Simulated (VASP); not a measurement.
# SnO (P4/nmm) in VASP: elastic constants with LDA

Aim: the elastic constants of SnO with LDA.

Everything below comes from runs of VASP 6.6.1. Logs are shortened: lines on timing, memory, paths and dates and some standing lists are left out, and cuts for length are marked.

## (1) The cell of the first run

It takes space group P4/nmm (No. 129, tetragonal). Conventional cell: a = 3.766 Å, b = 3.766 Å, c = 4.654 Å, α = 90.00°, β = 90.00°, γ = 90.00°. Within 2.9 Å of Sn (site symmetry 4mm) lie 4 O at 2.20 Å. O (site symmetry -4m2) has 4 Sn at 2.20 Å and 4 O at 2.66 Å within 2.9 Å.

## (2) Elastic constants, LDA

INCAR

```
PREC = Accurate
ENCUT = 600
EDIFF = 1E-8
ISMEAR = -1
SIGMA = 0.08
LREAL = False
LASPH = True
NELM = 120
ALGO = Normal
ISIF = 3
LWAVE = False
LCHARG = False
GGA = CA
IBRION = 6
NFREE = 2
POTIM = 0.015
NSW = 1
GGA_COMPAT = False
KPAR = 4
```

KPOINTS

```
Automatic mesh
0
Gamma
  8 8 6
```

POSCAR

```
SnO
1.0
    3.7661772446      0.0000000000      0.0000000000
    0.0000000000      3.7661772446      0.0000000000
    0.0000000000      0.0000000000      4.6535659215
Sn O
2 2
Direct
    0.5000000000      0.0000000000      0.2460738382
    0.0000000000      0.5000000000      0.7539261618
    0.0000000000      0.0000000000      0.0000000000
    0.5000000000      0.5000000000      0.0000000000
```

Potentials or basis: VASP PAW LDA potentials, release 64 (Sn_d, O).

The run is started by

```bash
> cat potpaw_LDA.64/Sn_d/POTCAR potpaw_LDA.64/O/POTCAR > POTCAR
> mpirun -np 4 vasp_std > vasp.out
```

OUTCAR:

```text
PREC = Accurate
   ENCUT = 600
   EDIFF = 1E-8
   ISMEAR = -1
   LREAL = False
   LASPH = True
   NELM = 120
   ISIF = 3
   GGA = CA
   IBRION = 6
   NFREE = 2
   POTIM = 0.015
   NSW = 1

 ion  position               nearest neighbor table
   1  0.500  0.000  0.246-   3 2.20   4 2.20   4 2.20   3 2.20   2 3.51   2 3.51   2 3.51   2 3.51
                             2 3.56   2 3.56   2 3.56   2 3.56
   2  0.000  0.500  0.754-   3 2.20   4 2.20   3 2.20   4 2.20   1 3.51   1 3.51   1 3.51   1 3.51
                             1 3.56   1 3.56   1 3.56   1 3.56
   3  0.000  0.000  0.000-   1 2.20   2 2.20   2 2.20   1 2.20
   4  0.500  0.500  0.000-   1 2.20   2 2.20   1 2.20   2 2.20

  LATTYP: Found a simple tetragonal cell.
 ALAT       =     3.7661772446
 C/A-ratio  =     1.2356205296

  Lattice vectors:

 A1 = (   3.7661772446,   0.0000000000,   0.0000000000)
 A2 = (   0.0000000000,   3.7661772446,   0.0000000000)
 A3 = (   0.0000000000,   0.0000000000,   4.6535659215)

Analysis of symmetry for initial positions (statically):
=====================================================================
 Subroutine PRICEL returns:
 Original cell was already a primitive cell.

 Routine SETGRP: Setting up the symmetry group for a
 simple tetragonal supercell.

 Subroutine GETGRP returns: Found 16 space group operations
 (whereof  8 operations were pure point group operations)
 out of a pool of 16 trial point group operations.

The static configuration has the point symmetry D_2d.
 The point group associated with its full space group is D_4h.

Analysis of symmetry for dynamics (positions and initial velocities):
=====================================================================
 Subroutine PRICEL returns:
 Original cell was already a primitive cell.

 Routine SETGRP: Setting up the symmetry group for a
 simple tetragonal supercell.

 Subroutine GETGRP returns: Found 16 space group operations
[... 1012 lines left out ...]

 [... further k-points ...]

------------------------ aborting loop because EDIFF is reached ----------------------------------------

  FORCE on cell =-STRESS in cart. coord.  units (eV):
  Direction    XX          YY          ZZ          XY          YZ          ZX
  --------------------------------------------------------------------------------------
  -------------------------------------------------------------------------------------
  Total        0.0039030      0.2177080      0.1202588      0.0000000      0.0000000      0.0000000
  in kB        0.0947363      5.2844244      2.9190410      0.0000000      0.0000000      0.0000000
  external PRESSURE =       2.7660672 kB  Pullay stress =       0.0000000 kB
[... 19 lines left out ...]
  FREE ENERGIE OF THE ION-ELECTRON SYSTEM (eV)
  ---------------------------------------------------
  free  energy   TOTEN  =       -25.7389311887 eV

  energy  without entropy=      -25.7349725220  energy(sigma->0) =      -25.73695186

 INTERNAL STRAIN TENSORS FROM STRAINED CELLS
 ============================================

 INTERNAL STRAIN TENSOR FOR ION    1 for displacements in x,y,z  (eV/Angst):
          X           Y           Z          XY          YZ          ZX
  --------------------------------------------------------------------------------
  x     0.00000     0.00000    -0.00000     0.00000     0.00000    -6.12676
  y     0.00000     0.00000     0.00000     0.00000    -6.23759     0.00000
  z   -12.14813   -12.14869   -18.65075    -0.00100     0.00043     0.00057

 INTERNAL STRAIN TENSORS FROM DISPLACED ATOMS
 ============================================

 INTERNAL STRAIN TENSOR FOR ION    1 for displacements in x,y,z  (eV/Angst):
          X           Y           Z          XY          YZ          ZX
  --------------------------------------------------------------------------------
  x     0.00000     0.00000     0.00000     0.00000     0.00000    -6.13605
  y     0.00000     0.00000     0.00000     0.00000    -6.13605     0.00000
  z   -12.13185   -12.13185   -18.55935     0.00000     0.00000     0.00000

 INTERNAL STRAIN TENSOR FOR ION    4 for displacements in x,y,z  (eV/Angst):
          X           Y           Z          XY          YZ          ZX
  --------------------------------------------------------------------------------
  x     0.00000     0.00000     0.00000     0.00000     0.00000    -4.13534
  y     0.00000     0.00000     0.00000     0.00000     4.13534     0.00000
  z    -7.11814     7.11814     0.00000     0.00000     0.00000     0.00000

 Eigenvectors and eigenvalues of the dynamical matrix
 ----------------------------------------------------

   1 f  =   14.269743 THz    89.659437 2PiTHz  475.987375 cm-1    59.014887 meV
             X         Y         Z           dx          dy          dz
      1.883089  0.000000  1.145121     0.028696    0.036460    0.000000
      0.000000  1.883089  3.508445    -0.028696   -0.036460   -0.000000
      0.000000  0.000000  0.000000    -0.436380    0.554455   -0.000000
      1.883089  1.883089  0.000000     0.436380   -0.554455    0.000000
[... 71 lines left out ...]
  12 f/i=    0.003012 THz     0.018923 2PiTHz    0.100460 cm-1     0.012455 meV
             X         Y         Z           dx          dy          dz
      1.883089  0.000000  1.145121    -0.575640    0.330360   -0.000000
      0.000000  1.883089  3.508445    -0.575640    0.330360   -0.000000
      0.000000  0.000000  0.000000    -0.211564    0.121417   -0.000000
      1.883089  1.883089  0.000000    -0.211564    0.121417   -0.000000

--------------------------------------------------------------------------------------------------------

 ELASTIC MODULI CONTR FROM IONIC RELAXATION (kBar)
 Direction    XX          YY          ZZ          XY          YZ          ZX
 --------------------------------------------------------------------------------
 XX        -675.7952    -38.9479   -546.7086      0.0000     -0.0000     -0.0000
 YY         -38.9479   -675.7952   -546.7086      0.0000     -0.0000     -0.0000
 ZZ        -546.7086   -546.7086   -836.3572      0.0000     -0.0000     -0.0000
 XY           0.0000      0.0000      0.0000      0.0000      0.0000      0.0000
 YZ          -0.0000     -0.0000     -0.0000      0.0000   -289.2339     -0.0000
 ZX          -0.0000     -0.0000     -0.0000      0.0000     -0.0000   -289.2339
 --------------------------------------------------------------------------------

 TOTAL ELASTIC MODULI (kBar)
 Direction    XX          YY          ZZ          XY          YZ          ZX
 --------------------------------------------------------------------------------
 XX        1092.9875    935.9003    178.9299      0.0000     -0.0000     -0.0000
 YY         935.9003   1092.9875    178.9299      0.0000     -0.0000     -0.0000
 ZZ         178.9299    178.9299    482.1653      0.0000     -0.0000     -0.0000
 XY           0.0000      0.0000      0.0000    915.8300      0.0000      0.0000
 YZ          -0.0000     -0.0000     -0.0000      0.0000    343.8183     -0.0000
 ZX          -0.0000     -0.0000     -0.0000      0.0000     -0.0000    343.8183
 --------------------------------------------------------------------------------
```

OSZICAR:

```text
N       E                     dE             d eps       ncg     rms          rms(c)
DAV:   1     0.420396134343E+03    0.42040E+03   -0.22534E+04  2904   0.285E+03
DAV:   2     0.306500313631E+02   -0.38975E+03   -0.38350E+03  3096   0.620E+02
[... 265 lines left out ...]
DAV:   4    -0.257389188892E+02    0.12692E-03   -0.62532E-04  6912   0.241E-01    0.131E-02
DAV:   5    -0.257389320370E+02   -0.13148E-04   -0.14237E-04  5056   0.123E-01    0.118E-02
DAV:   6    -0.257389317255E+02    0.31148E-06   -0.59579E-06  7024   0.225E-02    0.481E-03
DAV:   7    -0.257389311420E+02    0.58353E-06   -0.26564E-06  7008   0.231E-02    0.855E-04
DAV:   8    -0.257389311897E+02   -0.47692E-07   -0.51305E-07  5200   0.563E-03    0.572E-04
DAV:   9    -0.257389311887E+02    0.96770E-09   -0.47309E-08  4968   0.225E-03
  21 F= -.25738931E+02 E0= -.25736952E+02  d E =-.395867E-02
```

Wall time 23 min (4 MPI ranks of Oxide Virtual Turin-like, shared host); peak memory 0.45 GiB.

Results:

```yaml
Voigt_bulk_modulus: 59 GPa
Highest_phonon_frequency_at_Γ_LO-TO_splitting_left_out: 476 cm⁻¹
```

Phonon frequencies in cm⁻¹ (negative: imaginary):
```tsv
q point	frequencies
(0.000, 0.000, 0.000)	0 0 0 120 120 214 284 284 362 372 476 476
```

Elastic tensor in Voigt notation (GPa, in the Cartesian axes of the cell as first typed):
```
110  94  18   0   0   0
 94 110  18   0   0   0
 18  18  48   0   0   0
  0   0   0  34   0   0
  0   0   0   0  34   0
  0   0   0   0   0  92
```

Clamped-ion elastic tensor (GPa):
```
177  98  73   0   0   0
 98 177  73   0   0   0
 73  73 132   0   0   0
  0   0   0  63   0   0
  0   0   0   0  63   0
  0   0   0   0   0  92
```

Pressure term: the cell is under a pressure of 0.27 GPa, the mean of the first three numbers on the first "in kB" line of OUTCAR. That line isn't among those quoted here. By the convention of its IBRION = 6 tables, VASP leaves the pressure out of the nine constants of the upper-left block (C11, C12, …, C33). The slopes of stress against strain, which give the moduli and decide stability, include it. So 0.27 GPa was added to those nine, and the others, such as C44, are unchanged. That makes C11 110 GPa in place of 109, and the Voigt bulk modulus 59 GPa in place of 58. The table in the OUTCAR excerpt is as VASP printed it.

Caveat: spin-orbit coupling is left out, which moves the levels of the heavy elements.
